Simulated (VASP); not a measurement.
# Sr5Al9H (a cell with a defect) in VASP: single point with PBE

Aim: the single point of Sr5Al9H (a cell with a defect) with PBE.

Program: VASP 6.6.1. These are calculated values, not measurements. Logs are shortened: lines on timing, memory, paths and dates and some standing lists are left out, and cuts for length are marked.

## 1. The cell of the first run

The cell holds a defect, 15 atoms: a = 5.990 Å, b = 5.935 Å, c = 12.654 Å, α = 75.13°, β = 105.20°, γ = 120.68°.

## 2. Single point, PBE

Input file INCAR:

```
SYSTEM = Sr5Al9H
ALGO = Normal
EDIFF = 1E-6
ENCUT = 400
GGA = PE
GGA_COMPAT = .False.
ISIF = 2
ISMEAR = -1
LASPH = .True.
LCHARG = .False.
LREAL = .False.
LWAVE = .False.
NBANDS = 52
NELECT = 79.0
NELM = 120
PREC = Accurate
SIGMA = 0.1
```

Input file KPOINTS:

```
Automatic mesh
0
Gamma
  4 4 2
  0 0.5 0.5
```

Input file POSCAR:

```
Sr5Al9H
1.0
    5.9892190000     -0.0191600000     -0.0769800000
   -3.0112030000      5.1141660000      0.0617170000
   -3.1559500000      1.7653940000     12.1265350000
Al Sr H
9 5 1
Direct
    0.1213880000      0.8713340000      0.3743540000
    0.8738870000      0.1262110000      0.6341760000
    0.0093360000      0.0117230000      0.9990980000
    0.2451210000      0.7680180000      0.1996450000
    0.2492900000      0.2879530000      0.1971230000
    0.7351020000      0.7647220000      0.2001030000
    0.7593670000      0.2218920000      0.8022170000
    0.2783050000      0.2389410000      0.7998100000
    0.7643520000      0.7240900000      0.8004110000
    0.3175410000      0.6854680000      0.9573410000
    0.6813720000      0.3229040000      0.0435120000
    0.5044740000      0.4963770000      0.5044360000
    0.2161090000      0.7687790000      0.6527700000
    0.7983230000      0.2197090000      0.3442710000
    0.0317430000      0.4276460000      0.5342670000
```

Potentials or basis: VASP PAW PBE potentials, release 64 (Al, Sr_sv, H).

Launch:

```
$ cat potpaw_PBE.64/Al/POTCAR potpaw_PBE.64/Sr_sv/POTCAR potpaw_PBE.64/H/POTCAR > POTCAR
$ mpirun -np 1 vasp_std > vasp.out
```

OUTCAR:

```text
SYSTEM = Sr5Al9H
   EDIFF = 1E-6
   ENCUT = 400
   GGA = PE
   ISIF = 2
   ISMEAR = -1
   LASPH = .True.
   LREAL = .False.
   NELECT = 79.0
   NELM = 120
   PREC = Accurate

 ion  position               nearest neighbor table
   1  0.121  0.871  0.374-   6 2.68   4 2.80   5 2.80  13 3.36  14 3.38  14 3.40  14 3.57  12 3.77
                            12 3.77  12 3.78
   2  0.874  0.126  0.634-  15 1.85   7 2.66   9 2.66   8 2.67  13 3.32  13 3.43  14 3.51  13 3.56
                            12 3.69  12 3.79  12 3.84
   3  0.009  0.012  0.999-   7 2.89   4 2.97   5 2.97   8 2.99   9 3.02   6 3.02  10 3.40  11 3.42
                            11 3.48  10 3.48  10 3.52  11 3.52
   4  0.245  0.768  0.200-   1 2.80   5 2.87   6 2.94   3 2.97   6 3.05   5 3.07  10 3.39  14 3.42
                            14 3.43  11 3.49  11 3.52  12 4.01
   5  0.249  0.288  0.197-   1 2.80   6 2.84   4 2.87   3 2.97   6 3.06   4 3.07  10 3.31  14 3.47
                            14 3.49  11 3.52  11 3.53  12 4.05
   6  0.735  0.765  0.200-   1 2.68   5 2.84   4 2.94   3 3.02   4 3.05   5 3.06  10 3.38  14 3.43
                            14 3.45  11 3.52  11 3.52  12 4.08
   7  0.759  0.222  0.802-   2 2.66   3 2.89   8 2.93   9 2.96   9 2.98   8 3.07  13 3.44  11 3.45
                            10 3.45  13 3.48  10 3.54  12 3.94
   8  0.278  0.239  0.800-   2 2.67   9 2.87   7 2.93   3 2.99   9 3.04   7 3.07  11 3.35  13 3.36
                            10 3.46  13 3.55  10 3.59  12 3.97
   9  0.764  0.724  0.800-   2 2.66   8 2.87   7 2.96   7 2.98   3 3.02   8 3.04  11 3.35  13 3.43
                            10 3.47  13 3.54  10 3.62  12 3.96
  10  0.318  0.685  0.957-   5 3.31   6 3.38   4 3.39   3 3.40   7 3.45   8 3.46   9 3.47   3 3.48
                             3 3.52   7 3.54  11 3.57   8 3.59  11 3.59  11 3.60   9 3.62  13 3.68
  11  0.681  0.323  0.044-   9 3.35   8 3.35   3 3.42   7 3.45   3 3.48   4 3.49   4 3.52   6 3.52
                             6 3.52   3 3.52   5 3.52   5 3.53  10 3.57  10 3.59  10 3.60  14 3.63
  12  0.504  0.496  0.504-  15 2.76   2 3.69   1 3.77   1 3.77   1 3.78   2 3.79  13 3.83   2 3.84
                            14 3.85  13 3.88  13 3.90  14 3.92   7 3.94   9 3.96   8 3.97   4 4.01
  13  0.216  0.769  0.653-  15 2.44   2 3.32   1 3.36   8 3.36   9 3.43   2 3.43   7 3.44   7 3.48
                             9 3.54   8 3.55   2 3.56  10 3.68  12 3.83  12 3.88  12 3.90  14 5.00
  14  0.798  0.220  0.344-  15 2.69   1 3.38   1 3.40   4 3.42   4 3.43   6 3.43   6 3.45   5 3.47
                             5 3.49   2 3.51   1 3.57  11 3.63  12 3.85  12 3.92  12 4.05  13 5.00
  15  0.032  0.428  0.534-   2 1.85  13 2.44  14 2.69  12 2.76

  LATTYP: Found a triclinic cell.
 ALAT       =     5.9015166182
 B/A-ratio  =     1.0056968363
 C/A-ratio  =     2.1182251396
 COS(alpha) =     0.0154008534
 COS(beta)  =     0.2324780619
 COS(gamma) =     0.4878719770

  Lattice vectors:

 A1 = (   2.9780160000,   5.0950060000,  -0.0152630000)
 A2 = (  -3.0112030000,   5.1141660000,   0.0617170000)
 A3 = (   2.8332690000,   1.7462340000,  12.0495550000)

Analysis of symmetry for initial positions (statically):
=====================================================================
 Subroutine PRICEL returns:
 Original cell was already a primitive cell.

 Routine SETGRP: Setting up the symmetry group for a
 triclinic supercell.

 Subroutine GETGRP returns: Found  1 space group operations
 (whereof  1 operations were pure point group operations)
 out of a pool of  2 trial point group operations.

The static configuration has the point symmetry C_1 .

Analysis of symmetry for dynamics (positions and initial velocities):
=====================================================================
 Subroutine PRICEL returns:
 Original cell was already a primitive cell.

 Routine SETGRP: Setting up the symmetry group for a
 triclinic supercell.

 Subroutine GETGRP returns: Found  1 space group operations
 (whereof  1 operations were pure point group operations)
 out of a pool of  2 trial point group operations.

The dynamic configuration has the point symmetry C_1 .

 Subroutine INISYM returns: Found  1 space group operations
 (whereof  1 operations are pure point group operations),
 and found     1 'primitive' translations

----------------------------------------------------------------------------------------

                                     Primitive cell

[... 59 lines left out ...]

  Length of vectors
     0.049145041  0.049522378  0.041401218

  Shift w.r.t. Gamma in fractional coordinates (k-lattice)
     0.000000000  0.500000000  0.500000000

 Subroutine IBZKPT returns following result:
 ===========================================

 Found     16 irreducible k-points:

 Following reciprocal coordinates:
            Coordinates               Weight
 -0.000000  0.125000  0.250000      2.000000
  0.250000  0.125000  0.250000      2.000000
  0.500000  0.125000  0.250000      2.000000
 -0.250000  0.125000  0.250000      2.000000
 -0.000000  0.375000  0.250000      2.000000
  0.250000  0.375000  0.250000      2.000000
[... 8 lines left out ...]
  0.500000 -0.125000  0.250000      2.000000
 -0.250000 -0.125000  0.250000      2.000000
   k-points           NKPTS =     16   k-points in BZ     NKDIM =     16   number of bands    NBANDS=     52
   number of dos      NEDOS =    301   number of ions     NIONS =     15
   total plane-waves  NPLWV = 134400
   dimension x,y,z NGX =    40 NGY =   40 NGZ =   84
   dimension x,y,z NGXF=    80 NGYF=   80 NGZF=  168
   ions per type =               9   5   1
   NGX,Y,Z   is equivalent  to a cutoff of  11.10, 11.20, 11.04 a.u.
   NGXF,Y,Z  is equivalent  to a cutoff of  22.20, 22.41, 22.07 a.u.
 SYSTEM =  Sr5Al9H
   PREC   = accura    normal or accurate (medium, high low for compatibility)
   ISTART =      0    job   : 0-new  1-cont  2-samecut
   ICHARG =      2    charge: 1-file 2-atom 10-const
   ISPIN  =      1    spin polarized calculation?
   LNONCOLLINEAR =      F non collinear calculations
   LSORBIT =      F    spin-orbit coupling
   LASPH  =      T    aspherical Exc in radial PAW
   ENCUT  =  400.0 eV  29.40 Ry    5.42 a.u.   9.77  9.68 20.64*2*pi/ulx,y,z
   NELM   =    120;   NELMIN=  2; NELMDL= -5     # of ELM steps
   EDIFF  = 0.1E-05   stopping-criterion for ELM
   LREAL  =      F    real-space projection
   EDIFFG = 0.1E-04   stopping-criterion for IOM
   NSW    =      0    number of steps for IOM
   IBRION =     -1    ionic relax: 0-MD 1-quasi-New 2-CG
   NFREE  =      0    steps in history (QN), initial steepest desc. (CG)
   ISIF   =      2    stress and relaxation
   ISYM   =      2    0-nonsym 1-usesym 2-fastsym
   POTIM  = 0.5000    time-step for ionic-motion
   TEBEG  =    0.0;   TEEND  =   0.0 temperature during run
   PSTRESS=    0.0 pullay stress
   NELECT =      79.0000    total number of electrons
   NUPDOWN=      -1.0000    fix difference up-down
   EMIN   =  10.00;   EMAX   =-10.00  energy-range for DOS
   EFERMI =   0.00;   METHOD = LEGACY
   ISMEAR =    -1;   SIGMA  =   0.10  broadening in eV -4-tet -1-fermi 0-gaus
   EFERMI_NEDOS =   21; number of points for ismear=-14 and -15
   IALGO  =     38    algorithm
   IMIX   =      4    mixing-type and parameters
     AMIX     =   0.40;   BMIX     =  1.00
     AMIX_MAG =   1.60;   BMIX_MAG =  1.00
  volume/ion in A,a.u.               =      24.62       166.12
  Fermi-wavevector in a.u.,A,eV,Ry     =   0.979135  1.850298 13.043989  0.958706
  Thomas-Fermi vector in A             =   2.109965
   LORBIT       =      0    0 simple, 1 ext, 2 COOP (PROOUT), +10 PAW based schemes
   GGA     = PE    functional components
   LHFCALC =     F    Hartree Fock is set to
   AEXX    =    0.0000 exact exchange contribution
   IVDW    =     0    specifies the selected vdW correction
   LEPSILON=     F    determine dielectric tensor
   LRPA    =     F    only Hartree local field effects (RPA)
 non-spin polarized calculation
  energy-cutoff  :      400.00
  volume of cell :      369.25
 maximum number of plane-waves:      6732
   NGX = 19   NGY = 19   NGZ = 41

 number of electron      79.0000000 magnetization

 Free energy of the ion-electron system (eV)
  ---------------------------------------------------
  ext. energy  EPLUGINS =         0.00000000
  ---------------------------------------------------
  free energy    TOTEN  =       -44.32991328 eV

  energy without entropy =      -44.10082617  energy(sigma->0) =      -44.21536973

 E-fermi :   4.3554     XC(G=0):  -9.1030

 val. band max:        4.3415696826   @ k =   0.2500  -0.3750   0.2500
 cond. band min:       4.3757408321   @ k =  -0.2500  -0.1250   0.2500
 fundamental gap:      0.0341711495
 Fermi energy:         4.3553867589

 k-point     1 :      -0.0000    0.1250    0.2500
  band No.  band energies     occupation
      1     -32.0775      2.00000
      2     -31.3302      2.00000
      3     -31.2106      2.00000
      4     -31.1464      2.00000
      5     -31.0834      2.00000
      6     -14.1282      2.00000
[... 853 lines left out ...]
     50       6.5912      0.00000
     51       6.6697      0.00000
 [bands above 51 left out]

------------------------ aborting loop because EDIFF is reached ----------------------------------------

  FORCE on cell =-STRESS in cart. coord.  units (eV):
  Direction    XX          YY          ZZ          XY          YZ          ZX
  --------------------------------------------------------------------------------------
  -------------------------------------------------------------------------------------
  Total        0.9885365      4.1980431      3.4538848      0.4398451     -1.6862256      2.3731738
  in kB        4.2892367     18.2152099     14.9863245      1.9084775     -7.3164931     10.2971450
  external PRESSURE =      12.4969237 kB  Pullay stress =       0.0000000 kB

 VOLUME and BASIS-vectors are now :
 -----------------------------------------------------------------------------
  energy-cutoff  :      400.00
  volume of cell :      369.25
      direct lattice vectors                 reciprocal lattice vectors
     5.989219000 -0.019160000 -0.076980000     0.167658118  0.098362760  0.029313535
    -3.011203000  5.114166000  0.061717000     0.000261188  0.196032670 -0.028470672
    -3.155950000  1.765394000 12.126535000     0.001062975 -0.000373279  0.082794770

 POSITION                                       TOTAL-FORCE (eV/Angst)
 -----------------------------------------------------------------------------------
     -3.07819      5.11470      4.58405         0.254961      0.320945     -0.066801
      2.85243      1.74829      7.63088         0.065944     -0.168517     -0.657961
     -3.13249      1.82358     12.11560        -0.040899     -0.137615      0.047310
     -1.47464      4.27553      2.44953        -0.019608      0.024718     -0.004552
      0.00386      1.81586      2.38900        -0.015086     -0.196258      0.039527
      1.46844      4.25009      2.41716        -0.125375     -0.005506     -0.188028
      1.34810      2.53647      9.68335        -0.266221      0.288270      0.113071
     -1.57683      2.62863      9.69225         0.242263     -0.006583      0.274981
     -0.12857      5.10151      9.69206         0.010620     -0.262899      0.352516
     -3.18358      5.18960     11.62709         0.122053      0.020799     -0.322793
      2.97123      1.71515      0.49513         0.119614     -0.005187      0.271083
     -0.06526      3.41942      6.10886        -0.139624      0.025325     -0.015696
     -3.08073      5.07992      7.94665        -0.067070      0.219812     -0.127279
      3.03324      1.71611      4.12692        -0.172846      0.015792      0.469044
     -2.78373      3.12964      6.50276         0.031275     -0.133096     -0.184422
 -----------------------------------------------------------------------------------
    total drift:                               -0.000087     -0.000020     -0.000263

  FREE ENERGIE OF THE ION-ELECTRON SYSTEM (eV)
  ---------------------------------------------------
  free  energy   TOTEN  =       -44.3299132831 eV

  energy  without entropy=      -44.1008261733  energy(sigma->0) =      -44.21536973
```

Wall time 3.7 min (1 thread of Intel Xeon Platinum 8488C (Sapphire Rapids), shared host); peak memory 0.43 GiB.

What came out:

* Free energy: -44.3299 eV
* Largest force: 0.682 eV/Å

Forces in eV/Å, atoms in the order of the input:
```
Al   0.255  0.321 -0.067
Al   0.066 -0.169 -0.658
Al  -0.041 -0.138  0.047
Al  -0.020  0.025 -0.005
Al  -0.015 -0.196  0.040
Al  -0.125 -0.006 -0.188
Al  -0.266  0.288  0.113
Al   0.242 -0.007  0.275
Al   0.011 -0.263  0.353
Sr   0.122  0.021 -0.323
Sr   0.120 -0.005  0.271
Sr  -0.140  0.025 -0.016
Sr  -0.067  0.220 -0.127
Sr  -0.173  0.016  0.469
H    0.031 -0.133 -0.184
```

Caveat: the cell carries a net charge on a neutralising background, which shifts energy and pressure; the cell is charged against a uniform background, so pressure and absolute levels hang on convention.
